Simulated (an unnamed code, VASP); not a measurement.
Zn2SiN2: VASP beside the unnamed code

The input INCAR:

```
PREC     = Accurate       # precision mode
ENCUT    = 520            # plane-wave cutoff, eV
EDIFF    = 1E-6           # SCF threshold, eV
ISMEAR   = 0              # smearing method
SIGMA    = 0.1            # smearing width, eV
LREAL    = False          # projectors in reciprocal space
LASPH    = True           # aspherical terms in the spheres
NELM     = 60             # most SCF steps
ALGO     = Normal         # electronic algorithm
ISIF     = 2              # what is computed and relaxed
LWAVE    = False          # write WAVECAR
LCHARG   = True           # write CHGCAR
GGA      = PE             # functional
LELF     = True           # ELF
LVHAR    = True         
NBANDS   = 27             # bands
```

KPOINTS

```
regular mesh
0
Gamma
  6 6 4
```

File POSCAR:

```
Zn2SiN2
1.0
    3.5797990700      0.0000000000      0.0000000000
   -1.7898995300      3.1001969300      0.0000000000
    0.0000000000      0.0000000000      7.1426729900
Zn Si N
2 1 2
Direct
    0.0000000000      0.0000000000      0.7924642500
    0.0000000000      0.0000000000      0.2075357500
    0.0000000000      0.0000000000      0.0000000000
    0.0000000000      0.0000000000      0.4052762900
    0.0000000000      0.0000000000      0.5947237100
```

Input for the unnamed code:

```yaml
crystal:
  lattice:
    - [3.57979907, 0.0, 0.0]
    - [-1.78989953, 3.10019693, 0.0]
    - [0.0, 0.0, 7.14267299]
  atoms:
    - { symbol: Zn, position: [0.0, 0.0, 0.79246425] }
    - { symbol: Zn, position: [0.0, 0.0, 0.20753575] }
    - { symbol: Si, position: [0.0, 0.0, 0.0] }
    - { symbol: "N", position: [0.0, 0.0, 0.40527629] }
    - { symbol: "N", position: [0.0, 0.0, 0.59472371] }
basis:
  ecutwfc: 420
kpoints:
  mp_grid: { grid: [6, 6, 4] }
hamiltonian:
  xc: pbe
scf:
  occupations: { method: gaussian, width: 0.1 }
  lower_state_search: "off"
output:
  forces: true
  stress: true
  eigenvalues: true
```

Alike in both runs: task single point; functional PBE; k mesh 6 × 6 × 4; occupations gaussian, width 0.1 eV; no spin polarisation.

|  | VASP | unnamed code |
| --- | --- | --- |
| version | VASP 6.6.1 | unnamed code |
| potentials or method | VASP PAW PBE potentials, release 64 (Zn, Si, N) | scalar-relativistic, plane waves, PAW |
| plane-wave cutoff (eV) | 520 | 420 |
| valence electrons in the cell | 38 | 38 |

|  | VASP | unnamed code | unnamed code less VASP |
| --- | --- | --- | --- |
| gap on the k mesh at the Fermi level (eV) | none | none | - |
| rms of the force components (eV/Å) | 13.239 | 12.647 | -0.5917 |

Atom by atom the forces differ by 0.718 eV/Å (rms over components). A gap of «none» marks a metal or a gap that the smearing closes.

Time and hardware:

|  | VASP | unnamed code |
| --- | --- | --- |
| wall time | not given | 2.4 s |
| run on | 1 core | 1 thread |
| processor | AMD EPYC 9R45 (Zen 5) | Arm Neoverse V2 |
| launch command | `mpirun -np 1 vasp_std > vasp.out` | `dft run input.yaml --threads 1 --pin off --max-ram 2560MiB --backend cpu --events-out ev --progress --plain --runs-dir out` |

Each time is that of a single run on a host shared with other jobs, which can slow it. A run may also have computed things that aren't shown. The unnamed code was a development build. These times show the scale of the cost.
